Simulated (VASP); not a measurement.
Set up this calculation in VASP 6.6.1, as the native input.

- Task: single point
- Functional: r2SCANh
- Potentials or basis: VASP PAW PBE potentials, release 64 (Cd_sv_GW, S)
- Cutoff: 520 eV
- k mesh: 5 × 5 × 5
- Occupations: gaussian, width 0.01 eV
- Spin: no spin polarisation
- Dipole correction: no
- Grid for exact exchange (PRECFOCK): Normal
- Further INCAR settings: ALGO = Normal; EDIFF = 1e-06; NBANDS = 20
- Share of exact exchange: 0.1

CdS:

```
Cd S
1.0
     0.00000    2.75324    2.75324
     2.75324    0.00000    2.75324
     2.75324    2.75324    0.00000
Cd S
1 1
Direct
  0.00000 0.00000 0.00000
  0.50000 0.50000 0.50000
```

One way to write it, as run:

POSCAR

```
CdS
1.0
    0.0000000000      2.7532440000      2.7532440000
    2.7532440000      0.0000000000      2.7532440000
    2.7532440000      2.7532440000      0.0000000000
Cd S
1 1
Direct
    0.0000000000      0.0000000000      0.0000000000
    0.5000000000      0.5000000000      0.5000000000
```

INCAR.step1

```
PREC     = Accurate       # precision mode
ENCUT    = 520            # plane-wave cutoff, eV
EDIFF    = 1E-5           # SCF threshold, eV
ISMEAR   = 0              # smearing method
SIGMA    = 0.01           # smearing width, eV
LREAL    = F              # projectors in reciprocal space
LASPH    = T              # aspherical terms in the spheres
NELM     = 120            # most SCF steps
ALGO     = Normal         # electronic algorithm
ISIF     = 2              # what is computed and relaxed
LWAVE    = T              # write WAVECAR
LCHARG   = F              # write CHGCAR
NBANDS   = 20             # bands
GGA      = PE             # functional
GGA_COMPAT= F
```

INCAR.step2

```
PREC     = Accurate       # precision mode
ENCUT    = 520            # plane-wave cutoff, eV
EDIFF    = 1E-6           # SCF threshold, eV
ISMEAR   = 0              # smearing method
SIGMA    = 0.01           # smearing width, eV
LREAL    = F              # projectors in reciprocal space
LASPH    = T              # aspherical terms in the spheres
NELM     = 120            # most SCF steps
ALGO     = Normal         # electronic algorithm
ISIF     = 2              # what is computed and relaxed
LWAVE    = F              # write WAVECAR
LCHARG   = F              # write CHGCAR
METAGGA  = R2SCAN         # meta-GGA
LHFCALC  = T              # exact exchange
AEXX     = 0.1            # exact-exchange fraction
LMIXTAU  = T            
PRECFOCK = Normal       
NBANDS   = 20             # bands
ISTART   = 1            
GGA_COMPAT= F
```

KPOINTS

```
Automatic mesh
0
Gamma
  5 5 5
```

Potentials or basis: VASP PAW PBE potentials, release 64 (Cd_sv_GW, S).

Run with:

```bash
$ cat potpaw_PBE.64/Cd_sv_GW/POTCAR potpaw_PBE.64/S/POTCAR > POTCAR
$ cp INCAR.step1 INCAR
$ mpirun -np 1 vasp_std > vasp.out
$ cp INCAR.step2 INCAR
$ mpirun -np 1 vasp_std > vasp.out
```

Results of the run:

```
Pressure               : -4.3 GPa
Band gap on the k mesh : 1.84 eV (least direct gap 2.76 eV)
```

Caveat: the cell stands under tension; the PAW data sets were made with another functional, which shifts forces and pressure a little; an odd mesh through Γ misses points on the zone boundary, where band edges can lie.

Run time: 34 min on 1 thread of Intel(R) Xeon(R) Platinum 8375C CPU @ 2.90GHz (Ice Lake), on a shared host, peak memory 0.2 GiB.
